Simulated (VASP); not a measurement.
Write the native input for VASP 6.6.1 that does the following.

```yaml
Task: single point
Functional: PBE
Potentials_or_basis: VASP PAW PBE potentials, release 64 (Hf_pv, As)
Cutoff: 520 eV
k_mesh: 6 × 6 × 6
Occupations: gaussian, width 0.02 eV
Spin: no spin polarisation
Dipole_correction: no
Further_INCAR_settings: ALGO = Normal; EDIFF = 1e-06; NBANDS = 34
```

The structure of Hf3As4 lies in POSCAR:

```
Hf3As4
1.0
    5.8680879123      0.0000000000      0.0000000000
    0.0000000000      5.8680879123      0.0000000000
    0.0000000000      0.0000000000      5.8680879123
Hf As
3 4
Direct
    0.0000000000      0.0000000000      0.5000000000
    0.0000000000      0.5000000000      0.0000000000
    0.5000000000      0.0000000000      0.0000000000
    0.2653884697      0.2653884697      0.2653884697
    0.2653884697      0.7346115303      0.7346115303
    0.7346115303      0.2653884697      0.7346115303
    0.7346115303      0.7346115303      0.2653884697
```

This cell differs from its parent crystal: atoms taken out.

The input as run:

INCAR

```
SYSTEM = Hf3As4
ALGO = Normal
EDIFF = 1E-6
ENCUT = 520
GGA = PE
ISIF = 2
ISMEAR = 0
LASPH = .True.
LCHARG = .False.
LREAL = .False.
LWAVE = .False.
NBANDS = 34
NELM = 60
PREC = Accurate
SIGMA = 0.02
```

KPOINTS

```
k-points
0
Gamma
  6 6 6
  0 0 0
```

Potentials or basis: VASP PAW PBE potentials, release 64 (Hf_pv, As).

The run is started by

```console
$ cat potpaw_PBE.64/Hf_pv/POTCAR potpaw_PBE.64/As/POTCAR > POTCAR
$ mpirun -np 1 vasp_std > vasp.out
```

It gave:

```yaml
Pressure: -0.2 GPa
Largest_force: 0.015 eV/Å
Band_gap_on_the_k_mesh: 1.06 eV
```

Caveat: the cell differs from its parent crystal (atoms taken out); spin-orbit coupling is left out, which moves the levels of the heavy elements.

Wall time 96 s on 1 thread of AMD EPYC 9R45 (Zen 5), on a shared host, peak memory 0.34 GiB.
